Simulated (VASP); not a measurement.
Write the native input for VASP 6.6.1 that does the following.

```
Task                   : single point
Functional             : LDA
Potentials or basis    : VASP PAW LDA potentials, release 64 (Rh_pv)
Cutoff                 : 500 eV
k mesh                 : 12 × 12 × 6
Occupations            : gaussian, width 0.15 eV
Spin                   : no spin polarisation
Dipole correction      : no
Further INCAR settings : ALGO = Normal; EDIFF = 1e-06; NBANDS = 22
```

The structure of Rh lies in POSCAR:

```
Rh
1.0
    2.7309790422      0.0000000000      0.0000000000
   -1.3654895211      2.3650972278      0.0000000000
    0.0000000000      0.0000000000      4.4284890000
Rh
2
Direct
    0.6666666667      0.3333333333      0.7500000000
    0.3333333333      0.6666666667      0.2500000000
```

This isn't the form of Rh at room conditions, which is fcc.

One way to write it, as run:

INCAR

```
SYSTEM = Rh
ALGO = Normal ; EDIFF = 1E-6
ENCUT = 500 ; GGA_COMPAT = .False.
ISIF = 2 ; ISMEAR = 0
LASPH = .True. ; LCHARG = .False.
LREAL = .False. ; LWAVE = .False.
NBANDS = 22 ; NELM = 120
PREC = Accurate ; SIGMA = 0.15
```

KPOINTS

```
k-points
0
Gamma
  12 12 6
  0 0 0
```

Potentials or basis: VASP PAW LDA potentials, release 64 (Rh_pv).

Launch:

```console
$ cat potpaw_LDA.64/Rh_pv/POTCAR > POTCAR
$ mpirun -np 1 vasp_std > vasp.out
```

It gave:

| Quantity | Value |
| --- | --- |
| Pressure | -18.7 GPa |
| Band gap on the k mesh | zero (bands 15 and 16 overlap by 2.27 eV) |

Caveat: the cell stands under tension.

It took 23 s on 1 thread of Intel Xeon 8481C, on a shared host, peak memory 0.15 GiB.
